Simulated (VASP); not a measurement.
# AlB2N3 (Cmcm) in VASP: notebook, part 2 of 2

VASP 6.6.1.

### Step 3. Single point, PBE

This run uses another cell than the first one, of 10.32 Å³/atom.

File INCAR:

```
SYSTEM = AlB2N3
PREC = Accurate
ENCUT = 520
EDIFF = 1E-6
ISMEAR = 0
SIGMA = 0.1
LREAL = .False.
LASPH = .True.
NELM = 100
ALGO = Normal
ISIF = 2
LWAVE = .False.
LCHARG = .True.
GGA = PE
LELF = .True.
LVHAR = .True.
NBANDS = 36
```

File KPOINTS:

```
regular mesh
0
Gamma
  6 6 4
  0 0 0
```

File POSCAR:

```
AlB2N3
1.0
    3.9269452200     -2.2672228800      0.0000000000
    3.9269452200      2.2672228800      0.0000000000
    0.0000000000      0.0000000000      6.9537036400
Al B N
2 4 6
Direct
    0.8333333300      0.1666666700      0.7500000000
    0.1666666700      0.8333333300      0.2500000000
    0.1666666700      0.5000000000      0.7500000000
    0.5000000000      0.8333333300      0.7500000000
    0.5000000000      0.1666666700      0.2500000000
    0.8333333300      0.5000000000      0.2500000000
    0.1666666700      0.5000000000      0.2500000000
    0.8333333300      0.1666666700      0.2500000000
    0.5000000000      0.8333333300      0.2500000000
    0.5000000000      0.1666666700      0.7500000000
    0.1666666700      0.8333333300      0.7500000000
    0.8333333300      0.5000000000      0.7500000000
```

Potentials or basis: VASP PAW PBE potentials, release 64 (Al, B, N).

On the command line:

```bash
$ cat potpaw_PBE.64/Al/POTCAR potpaw_PBE.64/B/POTCAR potpaw_PBE.64/N/POTCAR > POTCAR
$ mpirun -np 1 vasp_std > vasp.out
```

OUTCAR:

```text
SYSTEM = AlB2N3
   PREC = Accurate
   ENCUT = 520
   EDIFF = 1E-6
   ISMEAR = 0
   LREAL = .False.
   LASPH = .True.
   NELM = 100
   ISIF = 2
   GGA = PE

 ion  position               nearest neighbor table
   1  0.833  0.167  0.750-  10 1.51  12 1.51  11 1.51   4 2.62   3 2.62   3 2.62   4 2.62   3 2.62
                             4 2.62
   2  0.167  0.833  0.250-   7 1.51   9 1.51   8 1.51   6 2.62   5 2.62   5 2.62   6 2.62   6 2.62
                             5 2.62
   3  0.167  0.500  0.750-  11 1.51  10 1.51  12 1.51   1 2.62   1 2.62   1 2.62
   4  0.500  0.833  0.750-  11 1.51  12 1.51  10 1.51   1 2.62   1 2.62   1 2.62
   5  0.500  0.167  0.250-   8 1.51   7 1.51   9 1.51   2 2.62   2 2.62   2 2.62
   6  0.833  0.500  0.250-   8 1.51   9 1.51   7 1.51   2 2.62   2 2.62   2 2.62
   7  0.167  0.500  0.250-   2 1.51   5 1.51   6 1.51
   8  0.833  0.167  0.250-   5 1.51   6 1.51   2 1.51
   9  0.500  0.833  0.250-   2 1.51   6 1.51   5 1.51
  10  0.500  0.167  0.750-   1 1.51   3 1.51   4 1.51
  11  0.167  0.833  0.750-   3 1.51   4 1.51   1 1.51
  12  0.833  0.500  0.750-   1 1.51   4 1.51   3 1.51

  LATTYP: Found a hexagonal cell.
 ALAT       =     4.5344457598
 C/A-ratio  =     1.5335289048

  Lattice vectors:

 A1 = (  -3.9269452200,  -2.2672228800,   0.0000000000)
 A2 = (   3.9269452200,  -2.2672228800,   0.0000000000)
 A3 = (   0.0000000000,   0.0000000000,   6.9537036400)

Analysis of symmetry for initial positions (statically):
=====================================================================
 Subroutine PRICEL returns:
 Original cell was already a primitive cell.

 Routine SETGRP: Setting up the symmetry group for a
 hexagonal supercell.

 Subroutine GETGRP returns: Found  8 space group operations
 (whereof  4 operations were pure point group operations)
 out of a pool of 24 trial point group operations.

The static configuration has the point symmetry C_2h.
 The point group associated with its full space group is D_2h.

Analysis of symmetry for dynamics (positions and initial velocities):
=====================================================================
 Subroutine PRICEL returns:
 Original cell was already a primitive cell.

 Routine SETGRP: Setting up the symmetry group for a
 hexagonal supercell.

 Subroutine GETGRP returns: Found  8 space group operations
 (whereof  4 operations were pure point group operations)
 out of a pool of 24 trial point group operations.

The dynamic configuration has the point symmetry C_2h.
 The point group associated with its full space group is D_2h.

 Subroutine INISYM returns: Found  8 space group operations
 (whereof  4 operations are pure point group operations),
 and found     1 'primitive' translations

----------------------------------------------------------------------------------------

                                     Primitive cell

  volume of cell :     123.8213

  direct lattice vectors                    reciprocal lattice vectors
     3.926945220 -2.267222880  0.000000000     0.127325433 -0.220534119  0.000000000
     3.926945220  2.267222880  0.000000000     0.127325433  0.220534119  0.000000000
     0.000000000  0.000000000  6.953703640     0.000000000  0.000000000  0.143808257

  length of vectors
     4.534445760  4.534445760  6.953703640     0.254650866  0.254650866  0.143808257

  position of ions in fractional coordinates (direct lattice)
[... 81 lines left out ...]
   k-points           NKPTS =     39   k-points in BZ     NKDIM =     39   number of bands    NBANDS=     36
   number of dos      NEDOS =    301   number of ions     NIONS =     12
   total plane-waves  NPLWV =  69984
   dimension x,y,z NGX =    36 NGY =   36 NGZ =   54
   dimension x,y,z NGXF=    72 NGYF=   72 NGZF=  108
   ions per type =               2   4   6
   NGX,Y,Z   is equivalent  to a cutoff of  13.20, 13.20, 12.91 a.u.
   NGXF,Y,Z  is equivalent  to a cutoff of  26.40, 26.40, 25.82 a.u.
 SYSTEM =  AlB2N3
   PREC   = accura    normal or accurate (medium, high low for compatibility)
   ISTART =      0    job   : 0-new  1-cont  2-samecut
   ICHARG =      2    charge: 1-file 2-atom 10-const
   ISPIN  =      1    spin polarized calculation?
   LNONCOLLINEAR =      F non collinear calculations
   LSORBIT =      F    spin-orbit coupling
   LASPH  =      T    aspherical Exc in radial PAW
   ENCUT  =  520.0 eV  38.22 Ry    6.18 a.u.   8.43  8.43 12.93*2*pi/ulx,y,z
   NELM   =    100;   NELMIN=  2; NELMDL= -5     # of ELM steps
   EDIFF  = 0.1E-05   stopping-criterion for ELM
   LREAL  =      F    real-space projection
   EDIFFG = 0.1E-04   stopping-criterion for IOM
   NSW    =      0    number of steps for IOM
   IBRION =     -1    ionic relax: 0-MD 1-quasi-New 2-CG
   NFREE  =      0    steps in history (QN), initial steepest desc. (CG)
   ISIF   =      2    stress and relaxation
   ISYM   =      2    0-nonsym 1-usesym 2-fastsym
   POTIM  = 0.5000    time-step for ionic-motion
   TEBEG  =    0.0;   TEEND  =   0.0 temperature during run
   PSTRESS=    0.0 pullay stress
   NELECT =      48.0000    total number of electrons
   NUPDOWN=      -1.0000    fix difference up-down
   EMIN   =  10.00;   EMAX   =-10.00  energy-range for DOS
   EFERMI =   0.00;   METHOD = LEGACY
   ISMEAR =     0;   SIGMA  =   0.10  broadening in eV -4-tet -1-fermi 0-gaus
   EFERMI_NEDOS =   21; number of points for ismear=-14 and -15
   IALGO  =     38    algorithm
   IMIX   =      4    mixing-type and parameters
     AMIX     =   0.40;   BMIX     =  1.00
     AMIX_MAG =   1.60;   BMIX_MAG =  1.00
  volume/ion in A,a.u.               =      10.32        69.63
  Fermi-wavevector in a.u.,A,eV,Ry     =   1.193686  2.255740 19.386760  1.424887
  Thomas-Fermi vector in A             =   2.329695
   LORBIT       =      0    0 simple, 1 ext, 2 COOP (PROOUT), +10 PAW based schemes
   GGA     = PE    functional components
   LHFCALC =     F    Hartree Fock is set to
   AEXX    =    0.0000 exact exchange contribution
   IVDW    =     0    specifies the selected vdW correction
   LEPSILON=     F    determine dielectric tensor
   LRPA    =     F    only Hartree local field effects (RPA)
 non-spin polarized calculation
 Gauss-broadening in eV      SIGMA  =   0.10
  energy-cutoff  :      520.00
  volume of cell :      123.82
 maximum number of plane-waves:      3391
 NGX is ok and might be reduce to    36

 number of electron      48.0000002 magnetization

 Free energy of the ion-electron system (eV)
  ---------------------------------------------------
  ext. energy  EPLUGINS =         0.00000000
  ---------------------------------------------------
  free energy    TOTEN  =       -87.27977303 eV

  energy without entropy =      -87.27977303  energy(sigma->0) =      -87.27977303

 E-fermi :   3.0193     XC(G=0):  -9.7595

 val. band max:        2.5789410346   @ k =   0.0000   0.0000   0.5000
 cond. band min:       6.7249248386   @ k =   0.0000   0.0000   0.0000
 fundamental gap:      4.1459838040
 Fermi energy:         3.0193248334

 k-point     1 :       0.0000    0.0000    0.0000
  band No.  band energies     occupation
      1     -13.8842      2.00000
      2     -13.6416      2.00000
      3     -10.6029      2.00000
      4     -10.6025      2.00000
      5     -10.5283      2.00000
      6     -10.5283      2.00000
[... 925 lines left out ...]
     35      12.9838      0.00000
     36      13.2500      0.00000

 [... further k-points ...]
[... 5 lines left out ...]
  --------------------------------------------------------------------------------------
  -------------------------------------------------------------------------------------
  Total       48.8018319     48.7672469      0.3913293      0.0000000     -0.0000000      0.0000000
  in kB      631.4681854    631.0206759      5.0635804      0.0000000     -0.0000000      0.0000000
  external PRESSURE =     422.5174806 kB  Pullay stress =       0.0000000 kB

 VOLUME and BASIS-vectors are now :
 -----------------------------------------------------------------------------
  energy-cutoff  :      520.00
  volume of cell :      123.82
      direct lattice vectors                 reciprocal lattice vectors
     3.926945220 -2.267222880  0.000000000     0.127325433 -0.220534119  0.000000000
     3.926945220  2.267222880  0.000000000     0.127325433  0.220534119  0.000000000
     0.000000000  0.000000000  6.953703640     0.000000000  0.000000000  0.143808257

 POSITION                                       TOTAL-FORCE (eV/Angst)
 -----------------------------------------------------------------------------------
      3.92695     -1.51148      5.21528        -0.000000      0.147107      0.000000
      3.92695      1.51148      1.73843        -0.000000     -0.147107     -0.000000
      2.61796      0.75574      5.21528        -0.149521     -0.082094     -0.000000
      5.23593      0.75574      5.21528         0.149521     -0.082094      0.000000
      2.61796     -0.75574      1.73843        -0.149521      0.082094     -0.000000
      5.23593     -0.75574      1.73843         0.149521      0.082094      0.000000
      2.61796      0.75574      1.73843       -12.874688     -7.435980      0.000000
      3.92695     -1.51148      1.73843        -0.000000     14.814875     -0.000000
      5.23593      0.75574      1.73843        12.874688     -7.435980     -0.000000
      2.61796     -0.75574      5.21528       -12.874688      7.435980     -0.000000
      3.92695      1.51148      5.21528        -0.000000    -14.814875     -0.000000
      5.23593     -0.75574      5.21528        12.874688      7.435980     -0.000000
 -----------------------------------------------------------------------------------
    total drift:                                0.000000      0.000000      0.000000

  FREE ENERGIE OF THE ION-ELECTRON SYSTEM (eV)
  ---------------------------------------------------
  free  energy   TOTEN  =       -87.2797730313 eV

  energy  without entropy=      -87.2797730313  energy(sigma->0) =      -87.27977303
```

Wall time 1.7 min (1 thread of Intel Xeon 6975P-C (Granite Rapids), shared host); peak memory 0.33 GiB.

Results:

| Item | Value |
| --- | --- |
| Free energy | -87.2798 eV |
| Pressure | 42.3 GPa |
| Largest force | 14.868 eV/Å |
| Band gap on the k mesh | 4.15 eV (least direct gap 4.21 eV) |

Forces in eV/Å, atoms in the order of the input:
```
Al    0.000   0.147   0.000
Al    0.000  -0.147   0.000
B    -0.150  -0.082   0.000
B     0.150  -0.082   0.000
B    -0.150   0.082   0.000
B     0.150   0.082   0.000
N   -12.875  -7.436   0.000
N     0.000  14.815   0.000
N    12.875  -7.436   0.000
N   -12.875   7.436   0.000
N     0.000 -14.815   0.000
N    12.875   7.436   0.000
```

Caveat: the stress differs along the axes, from 1 to 63 GPa; forces of over 1 eV/Å act on the atoms, so gaps and moduli don't describe the material at rest. A k mesh can miss the band edges.

### Step 4. Single point, PBE

File INCAR:

```
PREC = Accurate ; ENCUT = 520
EDIFF = 1E-6 ; ISMEAR = 0
SIGMA = 0.02 ; LREAL = F
LASPH = T ; NELM = 80
ALGO = Normal ; ISIF = 2
LWAVE = F ; LCHARG = F
GGA = PE ; NBANDS = 36
```

File KPOINTS:

```
regular mesh
0
Gamma
  6 6 4
```

File POSCAR:

```
AlB2N3
1.0
    4.0752089352     -2.3527831563      0.0000000000
    4.0752089352      2.3527831563      0.0000000000
    0.0000000000      0.0000000000      6.7673570060
Al B N
2 4 6
Direct
    0.8156324345      0.1843675655      0.2500000000
    0.1843675655      0.8156324345      0.7500000000
    0.1503169879      0.5144369216      0.2500000000
    0.4855630784      0.8496830121      0.2500000000
    0.5144369216      0.1503169879      0.7500000000
    0.8496830121      0.4855630784      0.7500000000
    0.1826114243      0.4352872972      0.7500000000
    0.8012365714      0.1987634286      0.7500000000
    0.5647127028      0.8173885757      0.7500000000
    0.4352872972      0.1826114243      0.2500000000
    0.1987634286      0.8012365714      0.2500000000
    0.8173885757      0.5647127028      0.2500000000
```

Potentials or basis: VASP PAW PBE potentials, release 64 (Al, B, N).

On the command line:

```bash
$ cat potpaw_PBE.64/Al/POTCAR potpaw_PBE.64/B/POTCAR potpaw_PBE.64/N/POTCAR > POTCAR
$ mpirun -np 1 vasp_std > vasp.out
```

OUTCAR:

```text
PREC = Accurate
   ENCUT = 520
   EDIFF = 1E-6
   ISMEAR = 0
   LREAL = F
   LASPH = T
   NELM = 80
   ISIF = 2
   GGA = PE

 ion  position               nearest neighbor table
   1  0.816  0.184  0.250-  10 1.79  12 1.79  11 1.80   4 2.71   3 2.71   4 2.71   3 2.71   3 2.73
                             4 2.73
   2  0.184  0.816  0.750-   7 1.79   9 1.79   8 1.80   6 2.71   5 2.71   6 2.71   5 2.71   6 2.73
                             5 2.73
   3  0.150  0.514  0.250-  12 1.46  10 1.46  11 1.48   1 2.71   1 2.71   1 2.73
[... 1172 lines left out ...]
 VOLUME and BASIS-vectors are now :
 -----------------------------------------------------------------------------
  energy-cutoff  :      520.00
  volume of cell :      129.77
      direct lattice vectors                 reciprocal lattice vectors
     4.075208935 -2.352783156  0.000000000     0.122693096 -0.212514272  0.000000000
     4.075208935  2.352783156  0.000000000     0.122693096  0.212514272  0.000000000
     0.000000000  0.000000000  6.767357006     0.000000000  0.000000000  0.147768176

 POSITION                                       TOTAL-FORCE (eV/Angst)
 -----------------------------------------------------------------------------------
      4.07521     -1.48523      1.69184         0.000000     -0.002901      0.000000
      4.07521      1.48523      5.07552         0.000000      0.002901      0.000000
      2.70901      0.85670      1.69184         0.000279     -0.002678     -0.000000
      5.44141      0.85670      1.69184        -0.000279     -0.002678     -0.000000
      2.70901     -0.85670      5.07552         0.000279      0.002678      0.000000
      5.44141     -0.85670      5.07552        -0.000279      0.002678      0.000000
      2.51807      0.59449      5.07552         0.011109      0.003581      0.000000
      4.07521     -1.41749      5.07552         0.000000     -0.015057     -0.000000
      5.63235      0.59449      5.07552        -0.011109      0.003581      0.000000
      2.51807     -0.59449      1.69184         0.011109     -0.003581      0.000000
      4.07521      1.41749      1.69184         0.000000      0.015057     -0.000000
      5.63235     -0.59449      1.69184        -0.011109     -0.003581      0.000000
 -----------------------------------------------------------------------------------
    total drift:                               -0.000000     -0.000000      0.000000

  FREE ENERGIE OF THE ION-ELECTRON SYSTEM (eV)
  ---------------------------------------------------
  free  energy   TOTEN  =       -96.7936872473 eV

  energy  without entropy=      -96.7936872473  energy(sigma->0) =      -96.79368725
```

OSZICAR:

```text
N       E                     dE             d eps       ncg     rms          rms(c)
DAV:   1     0.214857268773E+03    0.21486E+03   -0.23158E+04  2808   0.121E+03
DAV:   2    -0.906711339770E+02   -0.30553E+03   -0.28632E+03  3776   0.268E+02
DAV:   3    -0.110162557412E+03   -0.19491E+02   -0.19349E+02  3584   0.707E+01
DAV:   4    -0.110447923976E+03   -0.28537E+00   -0.28498E+00  3564   0.935E+00
DAV:   5    -0.110453644821E+03   -0.57208E-02   -0.57187E-02  3504   0.129E+00    0.206E+01
DAV:   6    -0.975244939242E+02    0.12929E+02   -0.37570E+01  3328   0.279E+01    0.843E+00
DAV:   7    -0.969698951365E+02    0.55460E+00   -0.16397E+00  3428   0.617E+00    0.537E+00
DAV:   8    -0.967922319800E+02    0.17766E+00   -0.57263E-01  3452   0.351E+00    0.818E-01
DAV:   9    -0.967909083247E+02    0.13237E-02   -0.31391E-02  3412   0.957E-01    0.370E-01
DAV:  10    -0.967929736152E+02   -0.20653E-02   -0.75026E-03  3412   0.429E-01    0.148E-01
DAV:  11    -0.967936002811E+02   -0.62667E-03   -0.12905E-03  3124   0.194E-01    0.626E-02
DAV:  12    -0.967936728594E+02   -0.72578E-04   -0.18620E-04  3468   0.724E-02    0.184E-02
DAV:  13    -0.967936839259E+02   -0.11066E-04   -0.12522E-05  3356   0.200E-02    0.650E-03
DAV:  14    -0.967936870262E+02   -0.31004E-05   -0.49723E-06  3300   0.101E-02    0.313E-03
DAV:  15    -0.967936872473E+02   -0.22110E-06   -0.25956E-07  2080   0.343E-03
   1 F= -.96793687E+02 E0= -.96793687E+02  d E =-.447655E-18
```

It took 1.8 min on 1 thread of Intel Xeon 6975P-C (Granite Rapids), shared host; peak memory 0.31 GiB.

Results:

| Property | Result |
| --- | --- |
| Free energy | -96.7937 eV |
| Pressure | 0.0 GPa |
| Largest force | 0.015 eV/Å |
| Band gap on the k mesh | 3.47 eV (least direct gap 3.56 eV) |

Forces in eV/Å, atoms in the order of the input:
```
Al   0.000 -0.003  0.000
Al   0.000  0.003  0.000
B    0.000 -0.003  0.000
B    0.000 -0.003  0.000
B    0.000  0.003  0.000
B    0.000  0.003  0.000
N    0.011  0.004  0.000
N    0.000 -0.015  0.000
N   -0.011  0.004  0.000
N    0.011 -0.004  0.000
N    0.000  0.015  0.000
N   -0.011 -0.004  0.000
```

### Step 5. Overview

| cell | k mesh | smearing | gap on the mesh (eV) | pressure (GPa) | largest force (eV/Å) |
| --- | --- | --- | --- | --- | --- |
| a = 4.706, b = 4.706, c = 6.767 Å, angles 90.0, 90.0, 120.0°, 12 atoms, atomic positions A | 3 × 3 × 2 | gaussian 0.1 eV | 3.54 | 0.0 | 0.02 |
| a = 4.534, b = 4.534, c = 6.954 Å, angles 90.0, 90.0, 60.0°, 12 atoms, atomic positions B | 6 × 6 × 4 | gaussian 0.1 eV | 4.15 | 42.3 | 14.87 |
| a = 4.706, b = 4.706, c = 6.767 Å, angles 90.0, 90.0, 60.0°, 12 atoms, atomic positions A | 6 × 6 × 4 | gaussian 0.02 eV | 3.47 | 0.0 | 0.02 |

Alike in all rows: task single point; level PBE; potentials or basis VASP PAW PBE potentials, release 64 (Al, B, N); no spin polarisation; cutoff (eV) 520.

Caveats: some runs use coarse meshes; the stress differs along the axes, from 1 to 63 GPa (at least some runs); forces of over 1 eV/Å act on the atoms, so gaps and moduli don't describe the material at rest (at least some runs).

Total energies depend on the potentials used, so only differences within one code and one set of settings carry meaning.
